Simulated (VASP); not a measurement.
## Zn4SiN: single point with PBE

Zn4SiN:

```
Zn Si N
1.0
     3.98687    0.00000    0.00000
     0.00000    3.98687    0.00000
     0.00000    0.00000    5.60854
Zn Si N
4 1 1
Direct
  0.50000 0.00000 0.76808
  0.00000 0.50000 0.23192
  0.50000 0.00000 0.23192
  0.00000 0.50000 0.76808
  0.50000 0.50000 0.50000
  0.00000 0.00000 0.00000
```

The cell was generated, and may not be a known phase.

```json
{
 "Program": "VASP 6.6.1",
 "Task": "single point",
 "Functional": "PBE",
 "Potentials or basis": "VASP PAW PBE potentials, release 64 (Zn, Si, N)",
 "Cutoff": "520 eV",
 "k mesh": "10 × 10 × 8",
 "Occupations": "gaussian, width 0.1 eV",
 "Spin": "no spin polarisation"
}
```

```
Pressure               : 0.2 GPa
Largest force          : 0.009 eV/Å
Band gap on the k mesh : zero (an odd number of electrons rules out a gap without spin polarisation)
```

Forces in eV/Å, atoms in the order of the input:
```
Zn   0.000  0.000 -0.009
Zn   0.000  0.000  0.009
Zn   0.000  0.000  0.009
Zn   0.000  0.000 -0.009
Si   0.000  0.000  0.000
N    0.000  0.000  0.000
```

Levels at points of the mesh, in eV from the Fermi level:
```
           k point  band 25  band 26  band 27  band 28  band 29  band 30  band 31  band 32
(0.00, 0.00, 0.00)    -3.59    -2.21    -0.74    -0.30    -0.15    -0.15     2.29     2.75
(0.50, 0.00, 0.00)    -4.27    -3.89    -2.56    -0.40     0.33     1.55     1.82     2.63
(0.50, 0.50, 0.00)    -3.73    -3.37    -3.37    -2.90    -0.27    -0.27    -0.23     1.32
(0.00, 0.00, 0.50)    -3.03    -2.64    -1.14    -1.14     0.29     0.90     1.22     2.99
(0.50, 0.00, 0.50)    -2.46    -2.45    -1.73    -1.38    -0.04     1.79     3.22     3.48
(0.50, 0.50, 0.50)    -4.76    -4.76    -4.29    -4.18     1.65     1.65     2.05     2.87
```

It took 3.2 min on 1 thread of Oxide Virtual Turin-like Processor, on a shared host, peak memory 0.37 GiB.
